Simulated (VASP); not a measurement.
# TePb (rocksalt type) (Fm-3m) in VASP: single point with PBE

Aim: the single point of TePb (rocksalt type) with PBE.

Program: VASP 6.6.1. These are calculated values, not measurements. Logs are shortened: lines on timing, memory, paths and dates and some standing lists are left out, and cuts for length are marked.

## Step 1: The cell of the first run

It takes space group Fm-3m (No. 225, cubic). The conventional cell has a = 6.410 Å, b = 6.410 Å, c = 6.410 Å, α = 90.00°, β = 90.00°, γ = 90.00°. Within 4.2 Å of Pb (site symmetry m-3m) lie 6 Te at 3.21 Å. Within 4.2 Å of Te (site symmetry m-3m) lie 6 Pb at 3.21 Å.

## Step 2: Single point, PBE (32.93 Å³/atom)

Contents of INCAR:

```
SYSTEM = TePb
  PREC = Accurate
  ENCUT = 500
  EDIFF = 1E-6
  ISMEAR = -1
  SIGMA = 0.08
  LREAL = .FALSE.
  LASPH = .TRUE.
  NELM = 120
  ALGO = Normal
  ISIF = 2
  LWAVE = .FALSE.
  LCHARG = .FALSE.
  GGA = PE
  NBANDS = 17
  GGA_COMPAT = .FALSE.
```

Contents of KPOINTS:

```
regular mesh
0
G
  11 11 11
  0 0 0
```

Contents of POSCAR:

```
TePb
1.0
    0.0000000000      3.2051448616      3.2051448616
    3.2051448616      0.0000000000      3.2051448616
    3.2051448616      3.2051448616      0.0000000000
Pb Te
1 1
Direct
    0.0000000000      0.0000000000      0.0000000000
    0.5000000000      0.5000000000      0.5000000000
```

Potentials or basis: VASP PAW PBE potentials, release 64 (Pb_d, Te).

The run is started by

```console
$ cat potpaw_PBE.64/Pb_d/POTCAR potpaw_PBE.64/Te/POTCAR > POTCAR
$ mpirun -np 1 vasp_std > vasp.out
```

OUTCAR:

```text
SYSTEM = TePb
   PREC = Accurate
   ENCUT = 500
   EDIFF = 1E-6
   ISMEAR = -1
   LREAL = .FALSE.
   LASPH = .TRUE.
   NELM = 120
   ISIF = 2
   GGA = PE

 ion  position               nearest neighbor table
   1  0.000  0.000  0.000-   2 3.21   2 3.21   2 3.21   2 3.21   2 3.21   2 3.21
   2  0.500  0.500  0.500-   1 3.21   1 3.21   1 3.21   1 3.21   1 3.21   1 3.21

  LATTYP: Found a face centered cubic cell.
 ALAT       =     6.4102897232

  Lattice vectors:

 A1 = (   0.0000000000,   3.2051448616,   3.2051448616)
 A2 = (   3.2051448616,   0.0000000000,   3.2051448616)
 A3 = (   3.2051448616,   3.2051448616,   0.0000000000)

Analysis of symmetry for initial positions (statically):
=====================================================================
 Subroutine PRICEL returns:
 Original cell was already a primitive cell.

 Routine SETGRP: Setting up the symmetry group for a
 face centered cubic supercell.

 Subroutine GETGRP returns: Found 48 space group operations
 (whereof 48 operations were pure point group operations)
 out of a pool of 48 trial point group operations.

The static configuration has the point symmetry O_h .

Analysis of symmetry for dynamics (positions and initial velocities):
=====================================================================
 Subroutine PRICEL returns:
 Original cell was already a primitive cell.

 Routine SETGRP: Setting up the symmetry group for a
 face centered cubic supercell.

 Subroutine GETGRP returns: Found 48 space group operations
 (whereof 48 operations were pure point group operations)
 out of a pool of 48 trial point group operations.

The dynamic configuration has the point symmetry O_h .

 Subroutine INISYM returns: Found 48 space group operations
 (whereof 48 operations are pure point group operations),
 and found     1 'primitive' translations

----------------------------------------------------------------------------------------

                                     Primitive cell

  volume of cell :      65.8526

  direct lattice vectors                    reciprocal lattice vectors
     0.000000000  3.205144862  3.205144862    -0.155999189  0.155999189  0.155999189
     3.205144862  0.000000000  3.205144862     0.155999189 -0.155999189  0.155999189
     3.205144862  3.205144862  0.000000000     0.155999189  0.155999189 -0.155999189

  length of vectors
     4.532759333  4.532759333  4.532759333     0.270198522  0.270198522  0.270198522
[... 79 lines left out ...]
   ENCUT  =  500.0 eV  36.75 Ry    6.06 a.u.   8.26  8.26  8.26*2*pi/ulx,y,z
   NELM   =    120;   NELMIN=  2; NELMDL= -5     # of ELM steps
   EDIFF  = 0.1E-05   stopping-criterion for ELM
   LREAL  =      F    real-space projection
   EDIFFG = 0.1E-04   stopping-criterion for IOM
   NSW    =      0    number of steps for IOM
   IBRION =     -1    ionic relax: 0-MD 1-quasi-New 2-CG
   NFREE  =      0    steps in history (QN), initial steepest desc. (CG)
   ISIF   =      2    stress and relaxation
   ISYM   =      2    0-nonsym 1-usesym 2-fastsym
   POTIM  = 0.5000    time-step for ionic-motion
   TEBEG  =    0.0;   TEEND  =   0.0 temperature during run
   PSTRESS=    0.0 pullay stress
   NELECT =      20.0000    total number of electrons
   NUPDOWN=      -1.0000    fix difference up-down
   EMIN   =  10.00;   EMAX   =-10.00  energy-range for DOS
   EFERMI =   0.00;   METHOD = LEGACY
   ISMEAR =    -1;   SIGMA  =   0.08  broadening in eV -4-tet -1-fermi 0-gaus
   EFERMI_NEDOS =   21; number of points for ismear=-14 and -15
   IALGO  =     38    algorithm
   IMIX   =      4    mixing-type and parameters
     AMIX     =   0.40;   BMIX     =  1.00
     AMIX_MAG =   1.60;   BMIX_MAG =  1.00
  volume/ion in A,a.u.               =      32.93       222.20
  Fermi-wavevector in a.u.,A,eV,Ry     =   1.100425  2.079502 16.475777  1.210935
  Thomas-Fermi vector in A             =   2.236836
   LORBIT       =      0    0 simple, 1 ext, 2 COOP (PROOUT), +10 PAW based schemes
   GGA     = PE    functional components
   LHFCALC =     F    Hartree Fock is set to
   AEXX    =    0.0000 exact exchange contribution
   IVDW    =     0    specifies the selected vdW correction
   LEPSILON=     F    determine dielectric tensor
   LRPA    =     F    only Hartree local field effects (RPA)
 non-spin polarized calculation
  energy-cutoff  :      500.00
  volume of cell :       65.85
 maximum number of plane-waves:      1695
 NGX is ok and might be reduce to    36

 number of electron      20.0000000 magnetization

 Free energy of the ion-electron system (eV)
  ---------------------------------------------------
  ext. energy  EPLUGINS =         0.00000000
  ---------------------------------------------------
  free energy    TOTEN  =        -7.47425081 eV

  energy without entropy =       -7.47410995  energy(sigma->0) =       -7.47418038

 E-fermi :   6.3278     XC(G=0):  -9.4092

 val. band max:        5.8977934770   @ k =   0.4545   0.0000   0.0000
 cond. band min:       6.7094285075   @ k =   0.4545   0.0000   0.0000
 fundamental gap:      0.8116350306
 Fermi energy:         6.3278097363

 k-point     1 :       0.0000    0.0000    0.0000
  band No.  band energies     occupation
      1     -10.8211      2.00000
      2     -10.8211      2.00000
      3     -10.8099      2.00000
      4     -10.8099      2.00000
      5     -10.8099      2.00000
      6      -6.2822      2.00000
[... 457 lines left out ...]
      4     -10.8012      2.00000
      5     -10.7971      2.00000
      6      -5.5343      2.00000
[... 9 lines left out ...]
     16      14.4668      0.00000
     17      14.6591      0.00000

 [... further k-points ...]

------------------------ aborting loop because EDIFF is reached ----------------------------------------

  FORCE on cell =-STRESS in cart. coord.  units (eV):
  Direction    XX          YY          ZZ          XY          YZ          ZX
  --------------------------------------------------------------------------------------
  -------------------------------------------------------------------------------------
  Total        1.3506843      1.3506843      1.3506843      0.0000000      0.0000000      0.0000000
  in kB       32.8618068     32.8618068     32.8618068      0.0000000      0.0000000      0.0000000
  external PRESSURE =      32.8618068 kB  Pullay stress =       0.0000000 kB

 VOLUME and BASIS-vectors are now :
 -----------------------------------------------------------------------------
  energy-cutoff  :      500.00
  volume of cell :       65.85
      direct lattice vectors                 reciprocal lattice vectors
     0.000000000  3.205144862  3.205144862    -0.155999189  0.155999189  0.155999189
     3.205144862  0.000000000  3.205144862     0.155999189 -0.155999189  0.155999189
     3.205144862  3.205144862  0.000000000     0.155999189  0.155999189 -0.155999189

 POSITION                                       TOTAL-FORCE (eV/Angst)
 -----------------------------------------------------------------------------------
      0.00000      0.00000      0.00000        -0.000000      0.000000     -0.000000
      3.20514      3.20514      3.20514         0.000000     -0.000000      0.000000
 -----------------------------------------------------------------------------------
    total drift:                               -0.000000      0.000000      0.000000

  FREE ENERGIE OF THE ION-ELECTRON SYSTEM (eV)
  ---------------------------------------------------
  free  energy   TOTEN  =        -7.4742508103 eV

  energy  without entropy=       -7.4741099487  energy(sigma->0) =       -7.47418038
```

stdout:

```text
POSCAR found type information on POSCAR PbTe
 POSCAR found :  2 types and       2 ions
 scaLAPACK will be used
 LDA part: xc-table for (Slater+PW92), standard interpolation
 POSCAR, INCAR and KPOINTS ok, starting setup
 FFT: planning ... GRIDC
 FFT: planning ... GRID_SOFT
 FFT: planning ... GRID
 WAVECAR not read
 entering main loop
```

It took 59 s on 1 thread of AMD EPYC 7R13 (Zen 3), shared host; peak memory 0.2 GiB.

What came out:

```
Free energy : -7.4743 eV
Pressure    : 3.3 GPa
```

Levels at points of the mesh, in eV from the Fermi level:
| k point | band 7 | band 8 | band 9 | band 10 | band 11 | band 12 | band 13 | band 14 |
| --- | --- | --- | --- | --- | --- | --- | --- | --- |
| (0.00, 0.00, 0.00) | -5.92 | -1.83 | -1.83 | -1.83 | 3.72 | 3.72 | 3.72 | 5.35 |

Caveat: this odd mesh misses L, so gap, dielectric constants and Born charges aren't listed; the cell stands under pressure; spin-orbit coupling is left out, which moves the levels of the heavy elements.
